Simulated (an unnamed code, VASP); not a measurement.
## PtWSe4 in VASP and in the unnamed code

The input INCAR:

```
SYSTEM = PtWSe4
PREC = Accurate ; ENCUT = 520
EDIFF = 1E-6 ; ISMEAR = 0
SIGMA = 0.1 ; LREAL = .False.
LASPH = .True. ; NELM = 60
ALGO = Normal ; ISIF = 2
LWAVE = .False. ; LCHARG = .False.
GGA = PE ; NBANDS = 33
```

File KPOINTS:

```
regular mesh
0
Gamma
  4 4 4
  0 0 0
```

File POSCAR:

```
PtWSe4
1.0
    2.9010719900     -5.0284282400      0.0000000000
    2.9010719900      5.0284282400      0.0000000000
    0.0000000000      0.0000000000      4.7019726600
Pt W Se
1 1 4
Direct
    0.0000000000      0.0000000000      0.5000000000
    0.5000000000      0.5000000000      0.0000000000
    0.1700774500      0.8299225500      0.0000000000
    0.8299225500      0.1700774500      0.0000000000
    0.0000000000      0.5000000000      0.5000000000
    0.5000000000      0.0000000000      0.5000000000
```

Input for the unnamed code:

```yaml
crystal:
  lattice:
    - [2.90107199, -5.02842824, 0.0]
    - [2.90107199, 5.02842824, 0.0]
    - [0.0, 0.0, 4.70197266]
  atoms:
    - { symbol: Pt, position: [0.0, 0.0, 0.5] }
    - { symbol: W, position: [0.5, 0.5, 0.0] }
    - { symbol: Se, position: [0.17007745, 0.82992255, 0.0] }
    - { symbol: Se, position: [0.82992255, 0.17007745, 0.0] }
    - { symbol: Se, position: [0.0, 0.5, 0.5] }
    - { symbol: Se, position: [0.5, 0.0, 0.5] }
basis:
  ecutwfc: 420
kpoints:
  mp_grid: { grid: [4, 4, 4] }
hamiltonian:
  xc: pbe
scf:
  occupations: { method: gaussian, width: 0.1 }
  lower_state_search: "off"
output:
  forces: true
  stress: true
  eigenvalues: true
```

Change from the starting cell: species swapped into the CeGaCu4 type (Cmmm, No. 65).

Alike in both runs: task single point; functional PBE; k mesh 4 × 4 × 4; occupations gaussian, width 0.1 eV; no spin polarisation.

```csv
,VASP,unnamed code
version,VASP 6.6.1,unnamed code
potentials or method,"VASP PAW PBE potentials, release 64 (Pt, W_sv, Se)","scalar-relativistic, plane waves, PAW"
plane-wave cutoff (eV),520,420
valence electrons in the cell,48,96
```

VASP gave:

```
gap on the k mesh at the Fermi level (eV)                     : none
pressure (GPa)                                                : -9.0
traceless stress, the component that is largest in VASP (GPa) : 6.40
rms of the force components (eV/Å)                            : 0.292
```

Q: Which values does the unnamed code return?

A: gap on the k mesh at the Fermi level (eV): none; pressure (GPa): -9.0; traceless stress, the component that is largest in VASP (GPa): 6.41; rms of the force components (eV/Å): 0.293.

Atom by atom the forces differ by 0.000 eV/Å (rms over components). A gap of «none» marks a metal or a gap that the smearing closes. VASP's potentials hold 48 valence electrons a cell and the unnamed code's 96, so a difference there can come from the potentials and not from the codes.

Neither program's run includes spin-orbit coupling.

Cost of the runs:

- unnamed code: 16 s of wall time on 1 thread of an Intel Xeon at 2.5 GHz (Skylake/Cascade Lake), started by `dft run input.yaml --threads 1 --pin off --max-ram 2560MiB --backend cpu --events-out ev --progress --plain --runs-dir out`.

Each time is that of a single run on a shared host, so it is rough. A time includes anything else that the run computed. The unnamed code was a development build.
